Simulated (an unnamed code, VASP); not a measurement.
One calculation of GeS, two programs

File INCAR:

```
SYSTEM = GeS
PREC = Accurate
ENCUT = 500
EDIFF = 1E-7
ISMEAR = 0
SIGMA = 0.01
LREAL = .False.
LASPH = .True.
NELM = 120
ALGO = Normal
ISIF = 3
LWAVE = .False.
LCHARG = .False.
GGA = PE
IVDW = 12
IBRION = 2
NSW = 100
EDIFFG = -0.001
GGA_COMPAT = .False.
NELMIN = 4
KPAR = 4
```

File KPOINTS:

```
regular mesh
0
Gamma
  4 10 8
  0 0 0
```

The input POSCAR:

```
GeS
1.0
   10.4810000000      0.0000000000      0.0000000000
    0.0000000000      3.6460000000      0.0000000000
    0.0000000000      0.0000000000      4.2990000000
Ge S
4 4
Direct
    0.1221000000      0.2500000000      0.1277000000
    0.3779000000      0.7500000000      0.6277000000
    0.6221000000      0.2500000000      0.3723000000
    0.8779000000      0.7500000000      0.8723000000
    0.8495000000      0.2500000000      0.5023000000
    0.6505000000      0.7500000000      0.0023000000
    0.3495000000      0.2500000000      0.9977000000
    0.1505000000      0.7500000000      0.4977000000
```

Input for the unnamed code:

```yaml
crystal:
  lattice:
    - [10.481, 0.0, 0.0]
    - [0.0, 3.646, 0.0]
    - [0.0, 0.0, 4.299]
  atoms:
    - { symbol: Ge, position: [0.1221, 0.25, 0.1277] }
    - { symbol: Ge, position: [0.3779, 0.75, 0.6277] }
    - { symbol: Ge, position: [0.6221, 0.25, 0.3723] }
    - { symbol: Ge, position: [0.8779, 0.75, 0.8723] }
    - { symbol: S, position: [0.8495, 0.25, 0.5023] }
    - { symbol: S, position: [0.6505, 0.75, 0.0023] }
    - { symbol: S, position: [0.3495, 0.25, 0.9977] }
    - { symbol: S, position: [0.1505, 0.75, 0.4977] }
scf:
  occupations: { method: fixed }
output:
  forces: true
  stress: true
  eigenvalues: true
  write_density: true
  write_potential: true
  elf: true
  volumetric_format: npy
kpoints:
  mp_grid: { grid: [4, 10, 8] }
hamiltonian:
  xc: pbe
  dispersion: d3bj
relax:
  f_tol: 0.001
  max_steps: 90
  cell: { stress_tol: 0.01 }
```

Alike in both runs: task relaxation of cell and atoms; functional PBE; dispersion D3(BJ); k mesh 4 × 10 × 8; no spin polarisation.

|  | VASP | unnamed code |
| --- | --- | --- |
| version | VASP 6.6.1 | unnamed code |
| potentials or method | VASP PAW PBE potentials, release 64 (Ge_d, S) | scalar-relativistic, plane waves, PAW |
| plane-wave cutoff (eV) | 500 | 420 |
| occupations | gaussian, width 0.01 eV | fixed |
| valence electrons in the cell | 80 | 80 |

The unnamed code gave:

| Property | Result |
| --- | --- |
| gap on the k mesh at the Fermi level, each at its own relaxed structure (eV) | 1.27 |
| relaxed volume (Å³/atom) | 21.36 |
| relaxed length of the cell vector where the two differ most in proportion (Å) | 4.356 |

**Question.** What did VASP give for the same quantities?

**Answer.** gap on the k mesh at the Fermi level, each at its own relaxed structure (eV): 1.26; relaxed volume (Å³/atom): 21.32; relaxed length of the cell vector where the two differ most in proportion (Å): 4.353.

The unnamed code's warnings: dispersion switch in reach, relaxed geometry near dispersion switch.

How long it took:

|  | unnamed code | VASP |
| --- | --- | --- |
| wall time | 38 s | not given |
| run on | 8 threads | 4 cores (one MPI rank each) |
| processor | Intel Xeon Gold 6455B (Sapphire Rapids) | Intel Xeon 6975P-C (Granite Rapids) |
| launch command | `dft run input.yaml --threads 8 --pin off --max-ram 12288MiB --backend cpu --events-out ev --progress --plain --runs-dir out` | `mpirun -np 4 vasp_std > vasp.out` |

Each time is that of a single run on a shared host, so it is rough. The unnamed code's time covers its whole relaxation, of 10 steps. The unnamed code was a development build. These times show the scale of the cost.
